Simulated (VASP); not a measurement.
# Hf2S (P-3m1) in VASP: notebook

Hf2S is run at these levels: PBEsol; tasks: single point.

All numbers are computed with VASP 6.6.1; they aren't measurements. Logs are shortened: lines on timing, memory, paths and dates and some standing lists are left out, and cuts for length are marked.

### Step 1. The cell of the first run

Symmetry: P-3m1, No. 164, trigonal system. Conventional cell: a = 3.347 Å, b = 3.347 Å, c = 12.164 Å, α = 90.00°, β = 90.00°, γ = 120.00°. Hf (site symmetry 3m) has 3 S at 2.60 Å and 10 Hf at 3.05 to 3.47 Å within 3.5 Å. Hf (site symmetry 3m) has 3 S at 2.60 Å and 10 Hf at 3.35 to 3.47 Å within 3.5 Å. S (site symmetry 3m) has 6 Hf at 2.60 Å and 6 S at 3.35 Å within 3.4 Å.

### Step 2. Single point, PBEsol (the distance across one plane changed)

Input file INCAR:

```
PREC     = Accurate       # precision mode
ENCUT    = 520            # plane-wave cutoff, eV
EDIFF    = 1E-6           # SCF threshold, eV
ISMEAR   = 0              # smearing method
SIGMA    = 0.15           # smearing width, eV
LREAL    = F              # projectors in reciprocal space
LASPH    = T              # aspherical terms in the spheres
NELM     = 80             # most SCF steps
ALGO     = Normal         # electronic algorithm
ISIF     = 2              # what is computed and relaxed
LWAVE    = F              # write WAVECAR
LCHARG   = T              # write CHGCAR
GGA      = PS             # functional
LELF     = T              # ELF
LVHAR    = T            
NBANDS   = 35             # bands
```

Input file KPOINTS:

```
regular mesh
0
Gamma
  16 16 4
```

Input file POSCAR:

```
Hf2S
1.0
   -3.3465310252      0.0000000000      0.0000000000
   -1.6732655126     -2.8981808824      0.0000000000
    0.0000000000      0.0000000000     12.1642358425
Hf S
4 2
Direct
    0.6666666667      0.6666666667      0.3822328141
    0.3333333333      0.3333333333      0.8616807627
    0.6666666667      0.6666666667      0.0972151345
    0.3333333333      0.3333333333      0.5766630831
    0.0000000000      1.0000000000      0.2397239743
    0.0000000000      0.0000000000      0.7191719229
```

Potentials or basis: VASP PAW PBE potentials, release 64 (Hf_pv, S).

Launch:

```
cat potpaw_PBE.64/Hf_pv/POTCAR potpaw_PBE.64/S/POTCAR > POTCAR
mpirun -np 1 vasp_std > vasp.out
```

OUTCAR:

```text
PREC = Accurate
   ENCUT = 520
   EDIFF = 1E-6
   ISMEAR = 0
   LREAL = F
   LASPH = T
   NELM = 80
   ISIF = 2
   GGA = PS

 ion  position               nearest neighbor table
   1  0.667  0.667  0.382-   5 2.60   5 2.60   5 2.60   4 3.05   4 3.05   4 3.05   3 3.47
   2  0.333  0.333  0.862-   6 2.60   6 2.60   6 2.60   3 3.46   3 3.46   3 3.46   4 3.47
   3  0.667  0.667  0.097-   5 2.60   5 2.60   5 2.60   2 3.46   2 3.46   2 3.46   1 3.47
   4  0.333  0.333  0.577-   6 2.60   6 2.60   6 2.60   1 3.05   1 3.05   1 3.05   2 3.47
   5  0.000  0.000  0.240-   1 2.60   3 2.60   1 2.60   3 2.60   1 2.60   3 2.60
   6  0.000  0.000  0.719-   2 2.60   4 2.60   2 2.60   4 2.60   2 2.60   4 2.60

  LATTYP: Found a hexagonal cell.
 ALAT       =     3.3465310252
 C/A-ratio  =     3.6348791482

  Lattice vectors:

 A1 = (   1.6732655126,   2.8981808824,   0.0000000000)
 A2 = (  -3.3465310252,   0.0000000000,   0.0000000000)
 A3 = (   0.0000000000,   0.0000000000,  12.1642358425)

Analysis of symmetry for initial positions (statically):
=====================================================================
 Subroutine PRICEL returns:
 Original cell was already a primitive cell.

 Routine SETGRP: Setting up the symmetry group for a
 hexagonal supercell.

 Subroutine GETGRP returns: Found 12 space group operations
 (whereof  6 operations were pure point group operations)
 out of a pool of 24 trial point group operations.

The static configuration has the point symmetry C_3v.
 The point group associated with its full space group is D_3d.

Analysis of symmetry for dynamics (positions and initial velocities):
=====================================================================
 Subroutine PRICEL returns:
 Original cell was already a primitive cell.

 Routine SETGRP: Setting up the symmetry group for a
 hexagonal supercell.

 Subroutine GETGRP returns: Found 12 space group operations
 (whereof  6 operations were pure point group operations)
 out of a pool of 24 trial point group operations.

The dynamic configuration has the point symmetry C_3v.
 The point group associated with its full space group is D_3d.

 Subroutine INISYM returns: Found 12 space group operations
 (whereof  6 operations are pure point group operations),
 and found     1 'primitive' translations

----------------------------------------------------------------------------------------

                                     Primitive cell

  volume of cell :     117.9791

  direct lattice vectors                    reciprocal lattice vectors
    -3.346531025  0.000000000  0.000000000    -0.298816892  0.172522013  0.000000000
    -1.673265513 -2.898180882  0.000000000     0.000000000 -0.345044026  0.000000000
     0.000000000  0.000000000 12.164235843     0.000000000  0.000000000  0.082208206

  length of vectors
     3.346531025  3.346531025 12.164235843     0.345044026  0.345044026  0.082208206

  position of ions in fractional coordinates (direct lattice)
     0.666666667  0.666666667  0.382232814
     0.333333333  0.333333333  0.861680763
     0.666666667  0.666666667  0.097215134
     0.333333333  0.333333333  0.576663083
     0.000000000  0.000000000  0.239723974
     0.000000000  0.000000000  0.719171923

  ion indices of the primitive-cell ions
   primitive index   ion index
                 1           1
                 2           2
                 3           3
                 4           4
                 5           5
                 6           6

----------------------------------------------------------------------------------------

 KPOINTS: regular mesh

Automatic generation of k-mesh.
 Grid dimensions read from file:
 generate k-points for:   16   16    4

 Generating k-lattice:

  Cartesian coordinates                     Fractional coordinates (reciprocal lattice)
    -0.018676056  0.010782626  0.000000000     0.062500000  0.000000000  0.000000000
     0.000000000 -0.021565252  0.000000000     0.000000000  0.062500000  0.000000000
     0.000000000  0.000000000  0.020552051     0.000000000  0.000000000  0.250000000

  Length of vectors
     0.021565252  0.021565252  0.020552051

  Shift w.r.t. Gamma in fractional coordinates (k-lattice)
     0.000000000  0.000000000  0.000000000

 Subroutine IBZKPT returns following result:
 ===========================================

 Found    111 irreducible k-points:

 Following reciprocal coordinates:
            Coordinates               Weight
  0.000000  0.000000  0.000000      1.000000
  0.062500 -0.000000  0.000000      6.000000
  0.125000 -0.000000  0.000000      6.000000
  0.187500 -0.000000  0.000000      6.000000
  0.250000 -0.000000  0.000000      6.000000
  0.312500  0.000000  0.000000      6.000000
[... 16 lines left out ...]
  0.375000  0.187500  0.000000      6.000000
  0.437500  0.187500  0.000000     12.000000
 [... further k-points ...]
   k-points           NKPTS =    111   k-points in BZ     NKDIM =    111   number of bands    NBANDS=     35
   number of dos      NEDOS =    301   number of ions     NIONS =      6
   total plane-waves  NPLWV =  70560
   dimension x,y,z NGX =    28 NGY =   28 NGZ =   90
   dimension x,y,z NGXF=    56 NGYF=   56 NGZF=  180
   ions per type =               4   2
   NGX,Y,Z   is equivalent  to a cutoff of  13.91, 13.91, 12.30 a.u.
   NGXF,Y,Z  is equivalent  to a cutoff of  27.82, 27.82, 24.60 a.u.
 SYSTEM =  unknown system
   PREC   = accura    normal or accurate (medium, high low for compatibility)
   ISTART =      0    job   : 0-new  1-cont  2-samecut
   ICHARG =      2    charge: 1-file 2-atom 10-const
   ISPIN  =      1    spin polarized calculation?
   LNONCOLLINEAR =      F non collinear calculations
   LSORBIT =      F    spin-orbit coupling
   LASPH  =      T    aspherical Exc in radial PAW
   ENCUT  =  520.0 eV  38.22 Ry    6.18 a.u.   6.22  6.22 22.62*2*pi/ulx,y,z
   NELM   =     80;   NELMIN=  2; NELMDL= -5     # of ELM steps
   EDIFF  = 0.1E-05   stopping-criterion for ELM
   LREAL  =      F    real-space projection
   EDIFFG = 0.1E-04   stopping-criterion for IOM
   NSW    =      0    number of steps for IOM
   IBRION =     -1    ionic relax: 0-MD 1-quasi-New 2-CG
   NFREE  =      0    steps in history (QN), initial steepest desc. (CG)
   ISIF   =      2    stress and relaxation
   ISYM   =      2    0-nonsym 1-usesym 2-fastsym
   POTIM  = 0.5000    time-step for ionic-motion
   TEBEG  =    0.0;   TEEND  =   0.0 temperature during run
   PSTRESS=    0.0 pullay stress
   NELECT =      52.0000    total number of electrons
   NUPDOWN=      -1.0000    fix difference up-down
   EMIN   =  10.00;   EMAX   =-10.00  energy-range for DOS
   EFERMI =   0.00;   METHOD = LEGACY
   ISMEAR =     0;   SIGMA  =   0.15  broadening in eV -4-tet -1-fermi 0-gaus
   EFERMI_NEDOS =   21; number of points for ismear=-14 and -15
   IALGO  =     38    algorithm
   IMIX   =      4    mixing-type and parameters
     AMIX     =   0.40;   BMIX     =  1.00
     AMIX_MAG =   1.60;   BMIX_MAG =  1.00
  volume/ion in A,a.u.               =      19.66       132.69
  Fermi-wavevector in a.u.,A,eV,Ry     =   1.245874  2.354361 21.119000  1.552203
  Thomas-Fermi vector in A             =   2.380077
   LORBIT       =      0    0 simple, 1 ext, 2 COOP (PROOUT), +10 PAW based schemes
   GGA     = PS    functional components
   LHFCALC =     F    Hartree Fock is set to
   AEXX    =    0.0000 exact exchange contribution
   IVDW    =     0    specifies the selected vdW correction
   LEPSILON=     F    determine dielectric tensor
   LRPA    =     F    only Hartree local field effects (RPA)
 non-spin polarized calculation
 Gauss-broadening in eV      SIGMA  =   0.15
  energy-cutoff  :      520.00
  volume of cell :      117.98
 maximum number of plane-waves:      3207
 NGX is ok and might be reduce to    28

 number of electron      52.0000005 magnetization

 Free energy of the ion-electron system (eV)
  ---------------------------------------------------
  ext. energy  EPLUGINS =         0.00000000
  ---------------------------------------------------
  free energy    TOTEN  =       -56.97203863 eV

  energy without entropy =      -56.93437590  energy(sigma->0) =      -56.95320726

 E-fermi :   6.0121     XC(G=0): -11.3995

 val. band max:        6.0080949485   @ k =   0.1250  -0.0000   0.2500
 cond. band min:       6.0140633974   @ k =   0.1875  -0.0000   0.5000
 fundamental gap:      0.0059684489
 Fermi energy:         6.0121153349

 k-point     1 :       0.0000    0.0000    0.0000
  band No.  band energies     occupation
      1     -25.1855      2.00000
      2     -25.0251      2.00000
      3     -25.0029      2.00000
      4     -24.7453      2.00000
      5     -24.7453      2.00000
      6     -24.7259      2.00000
[... 27 lines left out ...]
     34       8.1946      0.00000
     35       9.0059      0.00000

 k-point     2 :       0.0625   -0.0000    0.0000
  band No.  band energies     occupation
      1     -25.1807      2.00000
      2     -25.0205      2.00000
      3     -25.0025      2.00000
      4     -24.7591      2.00000
      5     -24.7490      2.00000
      6     -24.7407      2.00000
[... 27 lines left out ...]
     34       8.2429      0.00000
     35       8.8001      0.00000

 k-point     3 :       0.1250   -0.0000    0.0000
  band No.  band energies     occupation
      1     -25.1671      2.00000
      2     -25.0078      2.00000
      3     -25.0022      2.00000
      4     -24.7980      2.00000
      5     -24.7824      2.00000
      6     -24.7595      2.00000
[... 27 lines left out ...]
     34       8.3336      0.00000
     35       8.7229      0.00000
[... 723 lines left out ...]
 k-point    23 :       0.3750    0.1875    0.0000
  band No.  band energies     occupation
      1     -25.0930      2.00000
      2     -25.0367      2.00000
      3     -24.9879      2.00000
      4     -24.9520      2.00000
      5     -24.9395      2.00000
      6     -24.8596      2.00000
[... 27 lines left out ...]
     34       9.3769      0.00000
     35       9.4604      0.00000

 k-point    24 :       0.4375    0.1875    0.0000
  band No.  band energies     occupation
      1     -25.0786      2.00000
      2     -25.0582      2.00000
      3     -25.0217      2.00000
      4     -24.9584      2.00000
      5     -24.9509      2.00000
      6     -24.8940      2.00000
[... 27 lines left out ...]
     34       9.4387      0.00000
     35       9.9866      0.00000

 [... further k-points ...]

------------------------ aborting loop because EDIFF is reached ----------------------------------------

  FORCE on cell =-STRESS in cart. coord.  units (eV):
  Direction    XX          YY          ZZ          XY          YZ          ZX
  --------------------------------------------------------------------------------------
  -------------------------------------------------------------------------------------
  Total       -2.4709837     -2.4709837     -5.8733513      0.0000000     -0.0000000      0.0000000
  in kB      -33.5563947    -33.5563947    -79.7611463      0.0000000     -0.0000000      0.0000000
  external PRESSURE =     -48.9579785 kB  Pullay stress =       0.0000000 kB

 VOLUME and BASIS-vectors are now :
 -----------------------------------------------------------------------------
  energy-cutoff  :      520.00
  volume of cell :      117.98
      direct lattice vectors                 reciprocal lattice vectors
    -3.346531025  0.000000000  0.000000000    -0.298816892  0.172522013  0.000000000
    -1.673265513 -2.898180882  0.000000000     0.000000000 -0.345044026  0.000000000
     0.000000000  0.000000000 12.164235843     0.000000000  0.000000000  0.082208206

 POSITION                                       TOTAL-FORCE (eV/Angst)
 -----------------------------------------------------------------------------------
     -3.34653     -1.93212      4.64957        -0.000000     -0.000000     -0.157722
     -1.67327     -0.96606     10.48169         0.000000      0.000000      1.150790
     -3.34653     -1.93212      1.18255        -0.000000     -0.000000     -1.150790
     -1.67327     -0.96606      7.01467         0.000000      0.000000      0.157722
      0.00000      0.00000      2.91606        -0.000000     -0.000000     -0.225214
      0.00000      0.00000      8.74818         0.000000      0.000000      0.225214
 -----------------------------------------------------------------------------------
    total drift:                               -0.000000     -0.000000      0.000007

  FREE ENERGIE OF THE ION-ELECTRON SYSTEM (eV)
  ---------------------------------------------------
  free  energy   TOTEN  =       -56.9720386299 eV

  energy  without entropy=      -56.9343758977  energy(sigma->0) =      -56.95320726
```

Run time: 20 min. Hardware: 1 thread of Intel Xeon Platinum 8175M at 2.50GHz (Skylake/Cascade Lake), shared host; peak memory 0.49 GiB.

Results:

```yaml
Free_energy: -56.9720 eV
Pressure: -4.9 GPa
Largest_force: 1.151 eV/Å
Band_gap_on_the_k_mesh: zero (bands 26 and 27 overlap by 1.12 eV)
```

Forces on the atoms (eV/Å):
```
Hf   0.000  0.000 -0.158
Hf   0.000  0.000  1.151
Hf   0.000  0.000 -1.151
Hf   0.000  0.000  0.158
S    0.000  0.000 -0.225
S    0.000  0.000  0.225
```

Caveat: the cell differs from its parent crystal (the distance across one plane changed); the cell stands under tension; the PAW data sets were made with another functional, which shifts forces and pressure a little; spin-orbit coupling is left out, which moves the levels of the heavy elements.

### Step 3. Single point, PBEsol (the distance across one plane changed)

Input file INCAR:

```
PREC = Accurate ; ENCUT = 520
EDIFF = 1E-6 ; ISMEAR = 0
SIGMA = 0.15 ; LREAL = False
LASPH = True ; NELM = 60
ALGO = Normal ; ISIF = 2
LWAVE = False ; LCHARG = False
GGA = PS ; NBANDS = 35
```

Input file KPOINTS:

```
Automatic mesh
0
Gamma
  16 16 4
```

Input file POSCAR:

```
Hf2S
1.0
   -3.3465310252      0.0000000000      0.0000000000
   -1.6732655126     -2.8981808824      0.0000000000
    0.0000000000      0.0000000000     12.4142358425
Hf S
4 2
Direct
    0.6666666667      0.6666666667      0.3745353445
    0.3333333333      0.3333333333      0.8443280885
    0.6666666667      0.6666666667      0.0952573996
    0.3333333333      0.3333333333      0.5650501436
    0.0000000000      1.0000000000      0.2348963720
    0.0000000000      0.0000000000      0.7046891160
```

Potentials or basis: VASP PAW PBE potentials, release 64 (Hf_pv, S).

Launch:

```
cat potpaw_PBE.64/Hf_pv/POTCAR potpaw_PBE.64/S/POTCAR > POTCAR
mpirun -np 1 vasp_std > vasp.out
```

Run time: 19 min. Hardware: 1 thread of Intel Xeon Platinum 8175M at 2.50GHz (Skylake/Cascade Lake), shared host; peak memory 0.49 GiB.

The run converged. Its results:

| Quantity | Value |
| --- | --- |
| Free energy | -56.5878 eV |
| Pressure | -5.9 GPa |
| Largest force | 1.133 eV/Å |
| Band gap on the k mesh | zero (bands 26 and 27 overlap by 1.03 eV) |

Forces on the atoms (eV/Å):
```
Hf   0.000  0.000 -0.149
Hf   0.000  0.000  1.133
Hf   0.000  0.000 -1.133
Hf   0.000  0.000  0.149
S    0.000  0.000 -0.283
S    0.000  0.000  0.283
```

Stress tensor (GPa, compression positive):
```
-4.43  0.00  0.00
 0.00 -4.43  0.00
 0.00  0.00 -8.82
```

Levels at points of the mesh, in eV from the Fermi level:
| k point | band 22 | band 23 | band 24 | band 25 | band 26 | band 27 | band 28 | band 29 | band 30 | band 31 |
| --- | --- | --- | --- | --- | --- | --- | --- | --- | --- | --- |
| (0.00, 0.00, 0.00) | -3.00 | -1.88 | -0.58 | 0.21 | 0.64 | 0.64 | 0.65 | 0.65 | 1.18 | 1.18 |
| (0.50, 0.00, 0.00) | -1.98 | -1.61 | -1.38 | -0.93 | -0.52 | -0.39 | 0.64 | 1.25 | 2.94 | 3.07 |
| (0.00, 0.00, 0.50) | -3.29 | -1.65 | -0.93 | 0.60 | 0.60 | 0.62 | 0.62 | 0.76 | 1.41 | 1.41 |
| (0.50, 0.00, 0.50) | -1.87 | -1.73 | -1.55 | -0.78 | -0.59 | -0.12 | 0.34 | 1.43 | 2.22 | 3.23 |

Caveat: the cell differs from its parent crystal (the distance across one plane changed); the cell stands under tension; the PAW data sets were made with another functional, which shifts forces and pressure a little; spin-orbit coupling is left out, which moves the levels of the heavy elements.

### Step 4. Single point, PBEsol (the distance across one plane changed)

Input file INCAR:

```
PREC = Accurate ; ENCUT = 520
EDIFF = 1E-7 ; ISMEAR = 0
SIGMA = 0.15 ; LREAL = F
LASPH = T ; NELM = 100
ALGO = Normal ; ISIF = 2
LWAVE = F ; LCHARG = F
GGA = PS ; NBANDS = 35
```

KPOINTS is that of step 3.

Input file POSCAR:

```
Hf2S
1.0
   -3.3465310252      0.0000000000      0.0000000000
   -1.6732655126     -2.8981808824      0.0000000000
    0.0000000000      0.0000000000     12.6642358425
Hf S
4 2
Direct
    0.6666666667      0.6666666667      0.3671417806
    0.3333333333      0.3333333333      0.8276605197
    0.6666666667      0.6666666667      0.0933769584
    0.3333333333      0.3333333333      0.5538956975
    0.0000000000      1.0000000000      0.2302593695
    0.0000000000      0.0000000000      0.6907781086
```

Launch:

```
cat potpaw_PBE.64/Hf_pv/POTCAR potpaw_PBE.64/S/POTCAR > POTCAR
mpirun -np 1 vasp_std > vasp.out
```

Wall time 20 min (1 thread of Intel Xeon Platinum 8175M at 2.50GHz (Skylake/Cascade Lake), shared host); peak memory 0.5 GiB.

The run converged. Its results:

| Property | Result |
| --- | --- |
| Free energy | -56.2118 eV |
| Pressure | -6.4 GPa |
| Largest force | 1.041 eV/Å |
| Band gap on the k mesh | zero (bands 26 and 27 overlap by 0.93 eV) |

Forces on the atoms (eV/Å):
```
Hf   0.000  0.000 -0.114
Hf   0.000  0.000  1.041
Hf   0.000  0.000 -1.041
Hf   0.000  0.000  0.114
S    0.000  0.000 -0.302
S    0.000  0.000  0.302
```

Stress tensor (GPa, compression positive):
```
-5.18  0.00  0.00
 0.00 -5.18  0.00
 0.00  0.00 -8.79
```

Levels at points of the mesh, in eV from the Fermi level:
```tsv
k point	band 22	band 23	band 24	band 25	band 26	band 27	band 28	band 29	band 30	band 31
(0.00, 0.00, 0.00)	-3.04	-1.94	-0.67	0.18	0.62	0.62	0.63	0.63	1.18	1.18
(0.50, 0.00, 0.00)	-1.95	-1.62	-1.43	-0.87	-0.44	-0.30	0.58	1.27	2.82	2.86
(0.00, 0.00, 0.50)	-3.30	-1.74	-0.94	0.60	0.60	0.60	0.60	0.63	1.32	1.32
(0.50, 0.00, 0.50)	-1.83	-1.77	-1.53	-0.75	-0.47	-0.11	0.31	1.40	2.31	2.85
```

Caveat: the cell differs from its parent crystal (the distance across one plane changed); the cell stands under tension; the PAW data sets were made with another functional, which shifts forces and pressure a little; spin-orbit coupling is left out, which moves the levels of the heavy elements.

### Step 5. Summary

```csv
cell,gap on the mesh (eV),pressure (GPa),largest force (eV/Å)
"a = 3.347, b = 3.347, c = 12.164 Å, angles 90.0, 90.0, 60.0°, 6 atoms",none,-4.9,1.15
"a = 3.347, b = 3.347, c = 12.414 Å, angles 90.0, 90.0, 60.0°, 6 atoms",none,-5.9,1.13
"a = 3.347, b = 3.347, c = 12.664 Å, angles 90.0, 90.0, 60.0°, 6 atoms",none,-6.4,1.04
```

Alike in all rows: task single point; level PBEsol; potentials or basis VASP PAW PBE potentials, release 64 (Hf_pv, S); no spin polarisation; k mesh 16 × 16 × 4; cutoff (eV) 520; smearing gaussian 0.15 eV.

Caveats: the cell stands under tension; the PAW data sets were made with another functional, which shifts forces and pressure a little; spin-orbit coupling is left out, which moves the levels of the heavy elements.

Absolute energies hang on the potentials; compare differences alone.
